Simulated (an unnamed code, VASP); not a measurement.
## Two plane-wave programs on Cs2BeSe2

```
Cs Be Se
1.0
     6.53621    0.00000    0.00000
    -3.26810    5.66052    0.00000
     0.00000    0.00000    5.39189
Cs Be Se
2 1 2
Cartesian
  0.0000 3.7737 0.0000
  3.2681 1.8868 0.0000
  0.0000 0.0000 2.6959
  0.0000 3.7737 2.6959
  3.2681 1.8868 2.6959
```

Alike in both runs: task single point; functional PBE; k mesh 3 × 3 × 4; occupations gaussian, width 0.1 eV; no spin polarisation.

```csv
,VASP,unnamed code
version,VASP 6.6.1,unnamed code
potentials or method,"VASP PAW PBE potentials, release 64 (Cs_sv, Be, Se)","scalar-relativistic, plane waves, PAW"
plane-wave cutoff (eV),520,420
valence electrons in the cell,32,52
```

The unnamed code gave:

- gap on the k mesh at the Fermi level (eV): none
- pressure (GPa): 7.7
- traceless stress, the component that is largest in VASP (GPa): 14.13

Task: Estimate VASP's values.

Result: gap on the k mesh at the Fermi level (eV): none; pressure (GPa): 8.0; traceless stress, the component that is largest in VASP (GPa): 14.52.

A gap of «none» marks a metal or a gap that the smearing closes. VASP's potentials hold 32 valence electrons a cell and the unnamed code's 52, so a difference there can come from the potentials and not from the codes.

The k mesh is coarse, so the values compare programs but aren't converged. Neither program's run includes spin-orbit coupling.

Time and hardware:

|  | VASP | unnamed code |
| --- | --- | --- |
| wall time | not given | 3.1 s |
| run on | 1 core | 1 thread |
| processor | Intel Xeon 6975P-C (Granite Rapids) | Intel Xeon Platinum 8559C (Emerald Rapids) |
| launch command | `mpirun -np 1 vasp_std > vasp.out` | `dft run input.yaml --threads 1 --pin off --max-ram 2048MiB --backend cpu --events-out ev --progress --plain --runs-dir out` |

Each time is that of a single run on a shared host, so it is rough. A run may also have computed things that aren't shown. The unnamed code was a development build.
